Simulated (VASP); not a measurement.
# ZrN in VASP: single point with PBE

Aim: the single point of ZrN with PBE.

Program: VASP 6.6.1. These are calculated values, not measurements. Logs are shortened: lines on timing, memory, paths and dates and some standing lists are left out, and cuts for length are marked.

## (1) The cell of the first run

The cell holds a slab with vacuum, 12 atoms: a = 3.249 Å, b = 3.249 Å, c = 25.488 Å, α = 90.00°, β = 90.00°, γ = 90.00°.

## (2) Single point, PBE

Input file INCAR:

```
SYSTEM = ZrN
PREC = Accurate ; ENCUT = 520
EDIFF = 1E-6 ; ISMEAR = 1
SIGMA = 0.1 ; LREAL = .False.
LASPH = .True. ; NELM = 100
ALGO = Fast ; ISIF = 2
LWAVE = .False. ; LCHARG = .True.
LDIPOL = .True. ; IDIPOL = 3
DIPOL = 0.5 0.5 0.500 ; GGA = PE
LELF = .True. ; LVHAR = .True.
LVACPOTAV = .True. ; NBANDS = 63
```

Input file KPOINTS:

```
regular mesh
0
Gamma
  12 12 1
  0 0 0
```

Input file POSCAR:

```
ZrN
1.0
    3.2492474845      0.0000000000      0.0000000000
    0.0000000000      3.2492474845      0.0000000000
    0.0000000000      0.0000000000     25.4878247293
Zr N
6 6
Direct
    0.0000000000      0.0000000000      0.2797885499
    0.5000000000      0.5000000000      0.3659167866
    0.0000000000      0.0000000000      0.4534376866
    0.5000000000      0.5000000000      0.5465623149
    0.0000000000      0.0000000000      0.6340832156
    0.5000000000      0.5000000000      0.7202114493
    0.5000000000      0.5000000000      0.2724158978
    0.0000000000      0.0000000000      0.3638849787
    0.5000000000      0.5000000000      0.4568594241
    0.0000000000      0.0000000000      0.5431405789
    0.5000000000      0.5000000000      0.6361150196
    0.0000000000      0.0000000000      0.7275840979
```

Potentials or basis: VASP PAW PBE potentials, release 64 (Zr_sv, N).

The run is started by

```sh
> cat potpaw_PBE.64/Zr_sv/POTCAR potpaw_PBE.64/N/POTCAR > POTCAR
> mpirun -np 1 vasp_std > vasp.out
```

OUTCAR:

```text
SYSTEM = ZrN
   PREC = Accurate
   ENCUT = 520
   EDIFF = 1E-6
   ISMEAR = 1
   LREAL = .False.
   LASPH = .True.
   NELM = 100
   ISIF = 2
   GGA = PE

 ion  position               nearest neighbor table
   1  0.000  0.000  0.280-   8 2.14   7 2.31   7 2.31   7 2.31   7 2.31   2 3.18   2 3.18   2 3.18
                             2 3.18
   2  0.500  0.500  0.366-   8 2.30   8 2.30   8 2.30   8 2.30   9 2.32   7 2.38   1 3.18   1 3.18
                             1 3.18   1 3.18   3 3.20   3 3.20   3 3.20   3 3.20
   3  0.000  0.000  0.453-   8 2.28  10 2.29   9 2.30   9 2.30   9 2.30   9 2.30   2 3.20   2 3.20
                             2 3.20   2 3.20   4 3.30   4 3.30   4 3.30   4 3.30
   4  0.500  0.500  0.547-  11 2.28   9 2.29  10 2.30  10 2.30  10 2.30  10 2.30   5 3.20   5 3.20
                             5 3.20   5 3.20   3 3.30   3 3.30   3 3.30   3 3.30
   5  0.000  0.000  0.634-  11 2.30  11 2.30  11 2.30  11 2.30  10 2.32  12 2.38   6 3.18   6 3.18
                             6 3.18   6 3.18   4 3.20   4 3.20   4 3.20   4 3.20
   6  0.500  0.500  0.720-  11 2.14  12 2.31  12 2.31  12 2.31  12 2.31   5 3.18   5 3.18   5 3.18
                             5 3.18
   7  0.500  0.500  0.272-   1 2.31   1 2.31   1 2.31   1 2.31   2 2.38
   8  0.000  0.000  0.364-   1 2.14   3 2.28   2 2.30   2 2.30   2 2.30   2 2.30
   9  0.500  0.500  0.457-   4 2.29   3 2.30   3 2.30   3 2.30   3 2.30   2 2.32
  10  0.000  0.000  0.543-   3 2.29   4 2.30   4 2.30   4 2.30   4 2.30   5 2.32
  11  0.500  0.500  0.636-   6 2.14   4 2.28   5 2.30   5 2.30   5 2.30   5 2.30
  12  0.000  0.000  0.728-   6 2.31   6 2.31   6 2.31   6 2.31   5 2.38

  LATTYP: Found a simple tetragonal cell.
 ALAT       =     3.2492474845
 C/A-ratio  =     7.8442238860

  Lattice vectors:

 A1 = (   3.2492474845,   0.0000000000,   0.0000000000)
 A2 = (   0.0000000000,   3.2492474845,   0.0000000000)
 A3 = (   0.0000000000,   0.0000000000,  25.4878247293)

Analysis of symmetry for initial positions (statically):
=====================================================================
 Subroutine PRICEL returns:
 Original cell was already a primitive cell.

 Routine SETGRP: Setting up the symmetry group for a
 simple tetragonal supercell.

 Subroutine GETGRP returns: Found 16 space group operations
 (whereof  8 operations were pure point group operations)
 out of a pool of 16 trial point group operations.

The static configuration has the point symmetry C_4v.
 The point group associated with its full space group is D_4h.

Analysis of symmetry for dynamics (positions and initial velocities):
=====================================================================
 Subroutine PRICEL returns:
 Original cell was already a primitive cell.

 Routine SETGRP: Setting up the symmetry group for a
 simple tetragonal supercell.

 Subroutine GETGRP returns: Found 16 space group operations
 (whereof  8 operations were pure point group operations)
 out of a pool of 16 trial point group operations.

The dynamic configuration has the point symmetry C_4v.
 The point group associated with its full space group is D_4h.

 Subroutine INISYM returns: Found 16 space group operations
 (whereof  8 operations are pure point group operations),
 and found     1 'primitive' translations

----------------------------------------------------------------------------------------

                                     Primitive cell

  volume of cell :     269.0905

  direct lattice vectors                    reciprocal lattice vectors
     3.249247485  0.000000000  0.000000000     0.307763568  0.000000000  0.000000000
     0.000000000  3.249247485  0.000000000     0.000000000  0.307763568  0.000000000
     0.000000000  0.000000000 25.487824729     0.000000000  0.000000000  0.039234419

  length of vectors
     3.249247485  3.249247485 25.487824729     0.307763568  0.307763568  0.039234419

  position of ions in fractional coordinates (direct lattice)
     0.000000000  0.000000000  0.279788550
     0.500000000  0.500000000  0.365916787
     0.000000000  0.000000000  0.453437687
     0.500000000  0.500000000  0.546562315
     0.000000000  0.000000000  0.634083216
     0.500000000  0.500000000  0.720211449
     0.500000000  0.500000000  0.272415898
     0.000000000  0.000000000  0.363884979
     0.500000000  0.500000000  0.456859424
     0.000000000  0.000000000  0.543140579
     0.500000000  0.500000000  0.636115020
     0.000000000  0.000000000  0.727584098
[... 28 lines left out ...]
     0.000000000  0.025646964  0.000000000     0.000000000  0.083333333  0.000000000
     0.000000000  0.000000000  0.039234419     0.000000000  0.000000000  1.000000000

  Length of vectors
     0.025646964  0.025646964  0.039234419

  Shift w.r.t. Gamma in fractional coordinates (k-lattice)
     0.000000000  0.000000000  0.000000000

 Subroutine IBZKPT returns following result:
 ===========================================

 Found     28 irreducible k-points:

 Following reciprocal coordinates:
            Coordinates               Weight
  0.000000  0.000000  0.000000      1.000000
  0.083333  0.000000  0.000000      4.000000
  0.166667  0.000000  0.000000      4.000000
  0.250000  0.000000  0.000000      4.000000
  0.333333  0.000000  0.000000      4.000000
  0.416667  0.000000  0.000000      4.000000
[... 16 lines left out ...]
  0.333333  0.333333  0.000000      4.000000
  0.416667  0.333333  0.000000      8.000000
 [... further k-points ...]
   k-points           NKPTS =     28   k-points in BZ     NKDIM =     28   number of bands    NBANDS=     63
   number of dos      NEDOS =    301   number of ions     NIONS =     12
   total plane-waves  NPLWV = 110592
   dimension x,y,z NGX =    24 NGY =   24 NGZ =  192
   dimension x,y,z NGXF=    48 NGYF=   48 NGZF=  384
   ions per type =               6   6
   NGX,Y,Z   is equivalent  to a cutoff of  12.28, 12.28, 12.52 a.u.
   NGXF,Y,Z  is equivalent  to a cutoff of  24.56, 24.56, 25.05 a.u.
 SYSTEM =  ZrN
   PREC   = accura    normal or accurate (medium, high low for compatibility)
   ISTART =      0    job   : 0-new  1-cont  2-samecut
   ICHARG =      2    charge: 1-file 2-atom 10-const
   ISPIN  =      1    spin polarized calculation?
   LNONCOLLINEAR =      F non collinear calculations
   LSORBIT =      F    spin-orbit coupling
   LASPH  =      T    aspherical Exc in radial PAW
   ENCUT  =  520.0 eV  38.22 Ry    6.18 a.u.   6.04  6.04 47.39*2*pi/ulx,y,z
   NELM   =    100;   NELMIN=  2; NELMDL= -5     # of ELM steps
   EDIFF  = 0.1E-05   stopping-criterion for ELM
   LREAL  =      F    real-space projection
   EDIFFG = 0.1E-04   stopping-criterion for IOM
   NSW    =      0    number of steps for IOM
   IBRION =     -1    ionic relax: 0-MD 1-quasi-New 2-CG
   NFREE  =      0    steps in history (QN), initial steepest desc. (CG)
   ISIF   =      2    stress and relaxation
   ISYM   =      2    0-nonsym 1-usesym 2-fastsym
   POTIM  = 0.5000    time-step for ionic-motion
   TEBEG  =    0.0;   TEEND  =   0.0 temperature during run
   PSTRESS=    0.0 pullay stress
   NELECT =     102.0000    total number of electrons
   NUPDOWN=      -1.0000    fix difference up-down
   EMIN   =  10.00;   EMAX   =-10.00  energy-range for DOS
   EFERMI =   0.00;   METHOD = LEGACY
   ISMEAR =     1;   SIGMA  =   0.10  broadening in eV -4-tet -1-fermi 0-gaus
   EFERMI_NEDOS =   21; number of points for ismear=-14 and -15
   IALGO  =     68    algorithm
   IMIX   =      4    mixing-type and parameters
     AMIX     =   0.40;   BMIX     =  1.00
     AMIX_MAG =   1.60;   BMIX_MAG =  1.00
  volume/ion in A,a.u.               =      22.42       151.33
  Fermi-wavevector in a.u.,A,eV,Ry     =   1.184792  2.238932 19.098934  1.403732
  Thomas-Fermi vector in A             =   2.320999
   LORBIT       =      0    0 simple, 1 ext, 2 COOP (PROOUT), +10 PAW based schemes
   GGA     = PE    functional components
   LHFCALC =     F    Hartree Fock is set to
   AEXX    =    0.0000 exact exchange contribution
   IVDW    =     0    specifies the selected vdW correction
   LEPSILON=     F    determine dielectric tensor
   LRPA    =     F    only Hartree local field effects (RPA)
 non-spin polarized calculation
 RMM-DIIS sequential band-by-band and
 Methfessel and Paxton  Order N= 1 SIGMA  =   0.10
  energy-cutoff  :      520.00
  volume of cell :      269.09
 maximum number of plane-waves:      7312
   NGX = 13   NGY = 13   NGZ = 95

 dipolmoment           0.000000      0.000000      0.000000 electrons x Angstroem

 number of electron     102.0000000 magnetization

 dipolmoment           0.000000      0.000000     -0.000000 electrons x Angstroem

 Free energy of the ion-electron system (eV)
  ---------------------------------------------------
  ext. energy  EPLUGINS =         0.00000000
  ---------------------------------------------------
  free energy    TOTEN  =      -120.45476831 eV

  energy without entropy =     -120.45638748  energy(sigma->0) =     -120.45530803

 E-fermi :   5.4068     XC(G=0):  -7.4033

 val. band max:        5.3940658333   @ k =   0.1667   0.1667   0.0000
 cond. band min:       5.4188718845   @ k =   0.1667   0.0000   0.0000
 fundamental gap:      0.0248060512
 Fermi energy:         5.4067645032

 k-point     1 :       0.0000    0.0000    0.0000
  band No.  band energies     occupation
      1     -44.3214      2.00000
      2     -44.3207      2.00000
      3     -44.2460      2.00000
      4     -44.1773      2.00000
      5     -44.0116      2.00000
      6     -44.0060      2.00000
[... 1573 lines left out ...]
     62       8.9191      0.00000
     63       9.2920      0.00000

 [... further k-points ...]
[... 5 lines left out ...]
  --------------------------------------------------------------------------------------
  -------------------------------------------------------------------------------------
  Total       -4.2585590     -4.2585590      0.1191632      0.0000000     -0.0000000      0.0000000
  in kB      -25.3556584    -25.3556584      0.7095033      0.0000000     -0.0000000      0.0000000
  external PRESSURE =     -16.6672712 kB  Pullay stress =       0.0000000 kB

 VOLUME and BASIS-vectors are now :
 -----------------------------------------------------------------------------
  energy-cutoff  :      520.00
  volume of cell :      269.09
      direct lattice vectors                 reciprocal lattice vectors
     3.249247485  0.000000000  0.000000000     0.307763568  0.000000000  0.000000000
     0.000000000  3.249247485  0.000000000     0.000000000  0.307763568  0.000000000
     0.000000000  0.000000000 25.487824729     0.000000000  0.000000000  0.039234419

 POSITION                                       TOTAL-FORCE (eV/Angst)
 -----------------------------------------------------------------------------------
      0.00000      0.00000      7.13120        -0.000000      0.000000     -0.018527
      1.62462      1.62462      9.32642         0.000000      0.000000     -0.002405
      0.00000      0.00000     11.55714         0.000000      0.000000      0.002927
      1.62462      1.62462     13.93068        -0.000000      0.000000     -0.002927
      0.00000      0.00000     16.16140        -0.000000      0.000000      0.002405
      1.62462      1.62462     18.35662         0.000000      0.000000      0.018527
      1.62462      1.62462      6.94329        -0.000000      0.000000     -0.006161
      0.00000      0.00000      9.27464         0.000000      0.000000      0.005335
      1.62462      1.62462     11.64435        -0.000000      0.000000      0.001988
      0.00000      0.00000     13.84347        -0.000000     -0.000000     -0.001988
      1.62462      1.62462     16.21319        -0.000000      0.000000     -0.005335
      0.00000      0.00000     18.54454        -0.000000      0.000000      0.006161
 -----------------------------------------------------------------------------------
    total drift:                                0.000000     -0.000000     -0.000132

  FREE ENERGIE OF THE ION-ELECTRON SYSTEM (eV)
  ---------------------------------------------------
  free  energy   TOTEN  =      -120.4547683051 eV

  energy  without entropy=     -120.4563874814  energy(sigma->0) =     -120.45530803

 vacuum level on the upper side and lower side of the slab         7.686         7.686
```

Run time: 11 min. Hardware: 1 thread of Intel Xeon 6975P-C (Granite Rapids), shared host; peak memory 0.55 GiB.

What came out:

```
Free energy            : -120.4548 eV
Largest force          : 0.019 eV/Å
Band gap on the k mesh : zero (bands 51 and 52 overlap by 3.52 eV)
```

Forces on the atoms (eV/Å):
```
Zr   0.000  0.000 -0.019
Zr   0.000  0.000 -0.002
Zr   0.000  0.000  0.003
Zr   0.000  0.000 -0.003
Zr   0.000  0.000  0.002
Zr   0.000  0.000  0.019
N    0.000  0.000 -0.006
N    0.000  0.000  0.005
N    0.000  0.000  0.002
N    0.000  0.000 -0.002
N    0.000  0.000 -0.005
N    0.000  0.000  0.006
```

Levels at points of the mesh, in eV from the Fermi level:
```csv
k point,band 50,band 51,band 52,band 53,band 54,band 55
"(0.00, 0.00, 0.00)",-2.35,-2.35,-1.79,-0.96,-0.53,-0.23
"(0.50, 0.00, 0.00)",1.00,1.73,1.73,1.83,1.83,2.34
"(0.50, 0.50, 0.00)",-2.88,-1.71,-1.71,0.25,0.25,1.50
```
